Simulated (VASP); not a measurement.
# HfMoC2 (P4/mmm) in VASP: further runs

HfMoC2 is run at these levels: PBEsol, PBE, PBE0; tasks: single point.

Program: VASP 6.6.1. These are calculated values, not measurements. Logs are shortened: lines on timing, memory, paths and dates and some standing lists are left out, and cuts for length are marked.

**1. The cell of the first run**

It takes space group P4/mmm (No. 123, tetragonal). Conventional cell: a = 3.191 Å, b = 3.191 Å, c = 4.665 Å, α = 90.00°, β = 90.00°, γ = 90.00°. Hf (site symmetry 4/mmm) has 6 C at 2.26 to 2.33 Å within 3.0 Å. Mo (site symmetry 4/mmm) has 6 C at 2.26 to 2.33 Å within 3.0 Å. C (site symmetry 4/mmm) has 4 Hf at 2.26 Å and 2 Mo at 2.33 Å within 3.0 Å. Within 3.0 Å of C (site symmetry 4/mmm) lie 4 Mo at 2.26 Å and 2 Hf at 2.33 Å.

**2. Single point, PBEsol**

INCAR reads:

```
ALGO     = Normal         # electronic algorithm
EDIFF    = 1E-6           # SCF threshold, eV
ENCUT    = 600            # plane-wave cutoff, eV
GGA      = PS             # functional
GGA_COMPAT= F            
ISIF     = 2              # what is computed and relaxed
ISMEAR   = -1             # smearing method
LASPH    = T              # aspherical terms in the spheres
LCHARG   = T              # write CHGCAR
LELF     = T              # ELF
LREAL    = F              # projectors in reciprocal space
LVHAR    = T            
LWAVE    = F              # write WAVECAR
NBANDS   = 24             # bands
NELM     = 120            # most SCF steps
PREC     = Accurate       # precision mode
SIGMA    = 0.05           # smearing width, eV
```

KPOINTS reads:

```
k-points
0
Gamma
  8 8 6
```

POSCAR reads:

```
HfMoC2
1.0
    3.1914230000      0.0000000000      0.0000000000
    0.0000000000      3.1914230000      0.0000000000
    0.0000000000      0.0000000000      4.6645705600
Hf Mo C
1 1 2
Direct
    0.0000000000      0.0000000000      0.0000000000
    0.5000000000      0.5000000000      0.5000000000
    0.5000000000      0.5000000000      0.0000000000
    0.0000000000      0.0000000000      0.5000000000
```

Potentials or basis: VASP PAW PBE potentials, release 64 (Hf_pv, Mo_sv, C).

The run is started by

```console
$ cat potpaw_PBE.64/Hf_pv/POTCAR potpaw_PBE.64/Mo_sv/POTCAR potpaw_PBE.64/C/POTCAR > POTCAR
$ mpirun -np 1 vasp_std > vasp.out
```

OUTCAR:

```text
EDIFF = 1E-6
   ENCUT = 600
   GGA = PS
   ISIF = 2
   ISMEAR = -1
   LASPH = T
   LREAL = F
   NELM = 120
   PREC = Accurate

 ion  position               nearest neighbor table
   1  0.000  0.000  0.000-   3 2.26   3 2.26   3 2.26   3 2.26   4 2.33   4 2.33   2 3.25   2 3.25
                             2 3.25   2 3.25   2 3.25   2 3.25   2 3.25   2 3.25
   2  0.500  0.500  0.500-   4 2.26   4 2.26   4 2.26   4 2.26   3 2.33   3 2.33   1 3.25   1 3.25
                             1 3.25   1 3.25   1 3.25   1 3.25   1 3.25   1 3.25
   3  0.500  0.500  0.000-   1 2.26   1 2.26   1 2.26   1 2.26   2 2.33   2 2.33
   4  0.000  0.000  0.500-   2 2.26   2 2.26   2 2.26   2 2.26   1 2.33   1 2.33

  LATTYP: Found a simple tetragonal cell.
 ALAT       =     3.1914230000
 C/A-ratio  =     1.4615958336

  Lattice vectors:

 A1 = (   3.1914230000,   0.0000000000,   0.0000000000)
 A2 = (   0.0000000000,   3.1914230000,   0.0000000000)
 A3 = (   0.0000000000,   0.0000000000,   4.6645705600)

Analysis of symmetry for initial positions (statically):
=====================================================================
 Subroutine PRICEL returns:
 Original cell was already a primitive cell.

 Routine SETGRP: Setting up the symmetry group for a
 simple tetragonal supercell.

 Subroutine GETGRP returns: Found 16 space group operations
 (whereof 16 operations were pure point group operations)
 out of a pool of 16 trial point group operations.

The static configuration has the point symmetry D_4h.

Analysis of symmetry for dynamics (positions and initial velocities):
=====================================================================
 Subroutine PRICEL returns:
 Original cell was already a primitive cell.

 Routine SETGRP: Setting up the symmetry group for a
 simple tetragonal supercell.

 Subroutine GETGRP returns: Found 16 space group operations
 (whereof 16 operations were pure point group operations)
 out of a pool of 16 trial point group operations.

The dynamic configuration has the point symmetry D_4h.

 Subroutine INISYM returns: Found 16 space group operations
 (whereof 16 operations are pure point group operations),
 and found     1 'primitive' translations

----------------------------------------------------------------------------------------

                                     Primitive cell

  volume of cell :      47.5095

  direct lattice vectors                    reciprocal lattice vectors
     3.191423000  0.000000000  0.000000000     0.313339849  0.000000000  0.000000000
     0.000000000  3.191423000  0.000000000     0.000000000  0.313339849  0.000000000
     0.000000000  0.000000000  4.664570560     0.000000000  0.000000000  0.214382007

  length of vectors
     3.191423000  3.191423000  4.664570560     0.313339849  0.313339849  0.214382007

  position of ions in fractional coordinates (direct lattice)
     0.000000000  0.000000000  0.000000000
     0.500000000  0.500000000  0.500000000
     0.500000000  0.500000000  0.000000000
     0.000000000  0.000000000  0.500000000

  ion indices of the primitive-cell ions
   primitive index   ion index
                 1           1
                 2           2
                 3           3
                 4           4

----------------------------------------------------------------------------------------

 KPOINTS: k-points

Automatic generation of k-mesh.
 Grid dimensions read from file:
 generate k-points for:    8    8    6

 Generating k-lattice:

  Cartesian coordinates                     Fractional coordinates (reciprocal lattice)
     0.039167481  0.000000000  0.000000000     0.125000000  0.000000000  0.000000000
     0.000000000  0.039167481  0.000000000     0.000000000  0.125000000  0.000000000
     0.000000000  0.000000000  0.035730335     0.000000000  0.000000000  0.166666667

  Length of vectors
     0.039167481  0.039167481  0.035730335

  Shift w.r.t. Gamma in fractional coordinates (k-lattice)
     0.000000000  0.000000000  0.000000000

 Subroutine IBZKPT returns following result:
 ===========================================

 Found     60 irreducible k-points:

 Following reciprocal coordinates:
            Coordinates               Weight
  0.000000  0.000000  0.000000      1.000000
  0.125000  0.000000  0.000000      4.000000
  0.250000  0.000000  0.000000      4.000000
  0.375000  0.000000  0.000000      4.000000
  0.500000  0.000000  0.000000      2.000000
  0.125000  0.125000  0.000000      4.000000
[... 16 lines left out ...]
  0.375000  0.125000  0.166667     16.000000
  0.500000  0.125000  0.166667      8.000000
 [... further k-points ...]
   k-points           NKPTS =     60   k-points in BZ     NKDIM =     60   number of bands    NBANDS=     24
   number of dos      NEDOS =    301   number of ions     NIONS =      4
   total plane-waves  NPLWV =  31360
   dimension x,y,z NGX =    28 NGY =   28 NGZ =   40
   dimension x,y,z NGXF=    56 NGYF=   56 NGZF=   80
   ions per type =               1   1   2
   NGX,Y,Z   is equivalent  to a cutoff of  14.59, 14.59, 14.26 a.u.
   NGXF,Y,Z  is equivalent  to a cutoff of  29.17, 29.17, 28.51 a.u.
 SYSTEM =  unknown system
   PREC   = accura    normal or accurate (medium, high low for compatibility)
   ISTART =      0    job   : 0-new  1-cont  2-samecut
   ICHARG =      2    charge: 1-file 2-atom 10-const
   ISPIN  =      1    spin polarized calculation?
   LNONCOLLINEAR =      F non collinear calculations
   LSORBIT =      F    spin-orbit coupling
   LASPH  =      T    aspherical Exc in radial PAW
   ENCUT  =  600.0 eV  44.10 Ry    6.64 a.u.   6.37  6.37  9.32*2*pi/ulx,y,z
   NELM   =    120;   NELMIN=  2; NELMDL= -5     # of ELM steps
   EDIFF  = 0.1E-05   stopping-criterion for ELM
   LREAL  =      F    real-space projection
   EDIFFG = 0.1E-04   stopping-criterion for IOM
   NSW    =      0    number of steps for IOM
   IBRION =     -1    ionic relax: 0-MD 1-quasi-New 2-CG
   NFREE  =      0    steps in history (QN), initial steepest desc. (CG)
   ISIF   =      2    stress and relaxation
   ISYM   =      2    0-nonsym 1-usesym 2-fastsym
   POTIM  = 0.5000    time-step for ionic-motion
   TEBEG  =    0.0;   TEEND  =   0.0 temperature during run
   PSTRESS=    0.0 pullay stress
   NELECT =      32.0000    total number of electrons
   NUPDOWN=      -1.0000    fix difference up-down
   EMIN   =  10.00;   EMAX   =-10.00  energy-range for DOS
   EFERMI =   0.00;   METHOD = LEGACY
   ISMEAR =    -1;   SIGMA  =   0.05  broadening in eV -4-tet -1-fermi 0-gaus
   EFERMI_NEDOS =   21; number of points for ismear=-14 and -15
   IALGO  =     38    algorithm
   IMIX   =      4    mixing-type and parameters
     AMIX     =   0.40;   BMIX     =  1.00
     AMIX_MAG =   1.60;   BMIX_MAG =  1.00
  volume/ion in A,a.u.               =      11.88        80.15
  Fermi-wavevector in a.u.,A,eV,Ry     =   1.435042  2.711837 28.019107  2.059346
  Thomas-Fermi vector in A             =   2.554384
   LORBIT       =      0    0 simple, 1 ext, 2 COOP (PROOUT), +10 PAW based schemes
   GGA     = PS    functional components
   LHFCALC =     F    Hartree Fock is set to
   AEXX    =    0.0000 exact exchange contribution
   IVDW    =     0    specifies the selected vdW correction
   LEPSILON=     F    determine dielectric tensor
   LRPA    =     F    only Hartree local field effects (RPA)
 non-spin polarized calculation
  energy-cutoff  :      600.00
  volume of cell :       47.51
 maximum number of plane-waves:      1604
 NGX is ok and might be reduce to    28

 number of electron      32.0000000 magnetization

 Free energy of the ion-electron system (eV)
  ---------------------------------------------------
  ext. energy  EPLUGINS =         0.00000000
  ---------------------------------------------------
  free energy    TOTEN  =       -43.10711899 eV

  energy without entropy =      -43.08216788  energy(sigma->0) =      -43.09464344

 E-fermi :   8.7476     XC(G=0): -12.8417

 val. band max:        8.7384504031   @ k =   0.2500   0.2500   0.3333
 cond. band min:       8.7494089804   @ k =   0.1250   0.1250   0.3333
 fundamental gap:      0.0109585773
 Fermi energy:         8.7475610409

 k-point     1 :       0.0000    0.0000    0.0000
  band No.  band energies     occupation
      1     -53.1623      2.00000
      2     -27.2044      2.00000
      3     -27.1725      2.00000
      4     -27.1725      2.00000
      5     -21.5786      2.00000
      6     -21.2495      2.00000
[... 16 lines left out ...]
     23      13.2145      0.00000
     24      13.2145      0.00000

 k-point     2 :       0.1250    0.0000    0.0000
  band No.  band energies     occupation
      1     -53.1597      2.00000
      2     -27.2094      2.00000
      3     -27.1998      2.00000
      4     -27.1678      2.00000
      5     -21.5737      2.00000
      6     -21.3271      2.00000
[... 16 lines left out ...]
     23      13.2256      0.00000
     24      14.2073      0.00000

 k-point     3 :       0.2500    0.0000    0.0000
  band No.  band energies     occupation
      1     -53.1534      2.00000
      2     -27.2977      2.00000
      3     -27.1887      2.00000
      4     -27.1564      2.00000
      5     -21.5618      2.00000
      6     -21.5093      2.00000
[... 16 lines left out ...]
     23      13.2603      0.00000
     24      15.0612      0.00000

 k-point     4 :       0.3750    0.0000    0.0000
  band No.  band energies     occupation
      1     -53.1471      2.00000
      2     -27.3847      2.00000
      3     -27.1775      2.00000
      4     -27.1450      2.00000
      5     -21.6851      2.00000
      6     -21.5498      2.00000
[... 16 lines left out ...]
     23      14.6214      0.00000
     24      14.9610      0.00000

 k-point     5 :       0.5000    0.0000    0.0000
  band No.  band energies     occupation
      1     -53.1445      2.00000
      2     -27.4204      2.00000
      3     -27.1728      2.00000
      4     -27.1403      2.00000
      5     -21.7562      2.00000
      6     -21.5449      2.00000
[... 451 lines left out ...]
 k-point    22 :       0.2500    0.1250    0.1667
  band No.  band energies     occupation
      1     -53.1508      2.00000
      2     -27.2931      2.00000
      3     -27.1929      2.00000
      4     -27.1854      2.00000
      5     -21.5592      2.00000
      6     -21.4954      2.00000
[... 16 lines left out ...]
     23      13.5247      0.00000
     24      15.8470      0.00000

 k-point    23 :       0.3750    0.1250    0.1667
  band No.  band energies     occupation
      1     -53.1445      2.00000
      2     -27.3802      2.00000
      3     -27.1811      2.00000
      4     -27.1756      2.00000
      5     -21.6683      2.00000
      6     -21.5437      2.00000
[... 16 lines left out ...]
     23      14.3955      0.00000
     24      15.6893      0.00000

 k-point    24 :       0.5000    0.1250    0.1667
  band No.  band energies     occupation
      1     -53.1419      2.00000
      2     -27.4160      2.00000
      3     -27.1763      2.00000
      4     -27.1715      2.00000
      5     -21.7380      2.00000
      6     -21.5375      2.00000
[... 16 lines left out ...]
     23      14.9325      0.00000
     24      15.7012      0.00000

 [... further k-points ...]
[... 5 lines left out ...]
  --------------------------------------------------------------------------------------
  -------------------------------------------------------------------------------------
  Total       -3.5850707     -3.5850707     -8.4800177      0.0000000      0.0000000      0.0000000
  in kB     -120.9004455   -120.9004455   -285.9742515      0.0000000      0.0000000      0.0000000
  external PRESSURE =    -175.9250475 kB  Pullay stress =       0.0000000 kB

 VOLUME and BASIS-vectors are now :
 -----------------------------------------------------------------------------
  energy-cutoff  :      600.00
  volume of cell :       47.51
      direct lattice vectors                 reciprocal lattice vectors
     3.191423000  0.000000000  0.000000000     0.313339849  0.000000000  0.000000000
     0.000000000  3.191423000  0.000000000     0.000000000  0.313339849  0.000000000
     0.000000000  0.000000000  4.664570560     0.000000000  0.000000000  0.214382007

 POSITION                                       TOTAL-FORCE (eV/Angst)
 -----------------------------------------------------------------------------------
      0.00000      0.00000      0.00000         0.000000      0.000000      0.000000
      1.59571      1.59571      2.33229         0.000000      0.000000      0.000000
      1.59571      1.59571      0.00000         0.000000      0.000000      0.000000
      0.00000      0.00000      2.33229         0.000000      0.000000      0.000000
 -----------------------------------------------------------------------------------
    total drift:                                0.000000      0.000000      0.000000

  FREE ENERGIE OF THE ION-ELECTRON SYSTEM (eV)
  ---------------------------------------------------
  free  energy   TOTEN  =       -43.1071189906 eV

  energy  without entropy=      -43.0821678837  energy(sigma->0) =      -43.09464344
```

Run time: 2.3 min. Hardware: 1 thread of Intel Xeon (Emerald Rapids), shared host; peak memory 0.23 GiB.

Results:

| Item | Value |
| --- | --- |
| Free energy | -43.1071 eV |
| Pressure | -17.6 GPa |
| Band gap on the k mesh | zero (bands 16 and 17 overlap by 2.15 eV) |

Levels at points of the mesh, in eV from the Fermi level:
| k point | band 14 | band 15 | band 16 | band 17 | band 18 | band 19 |
| --- | --- | --- | --- | --- | --- | --- |
| (0.00, 0.00, 0.00) | -1.00 | -1.00 | -0.48 | -0.29 | 0.06 | 0.21 |
| (0.50, 0.00, 0.00) | -3.78 | -3.46 | -0.27 | 0.95 | 2.28 | 2.67 |
| (0.50, 0.50, 0.00) | -1.21 | -1.11 | -0.96 | -0.96 | 0.94 | 1.46 |
| (0.00, 0.00, 0.50) | -1.78 | -1.41 | -1.41 | -1.27 | -0.21 | 1.88 |
| (0.50, 0.00, 0.50) | -4.09 | -3.97 | 0.88 | 1.09 | 1.73 | 4.43 |
| (0.50, 0.50, 0.50) | -3.86 | -3.86 | 0.83 | 0.83 | 1.47 | 2.67 |

Caveat: the stress differs along the axes, from -29 to -12 GPa; the PAW data sets were made with another functional, which shifts forces and pressure a little; spin-orbit coupling is left out, which moves the levels of the heavy elements.

[end of part 1 of 2]

The gap in the log of VASP goes by the Fermi energy; the results here count the filled bands.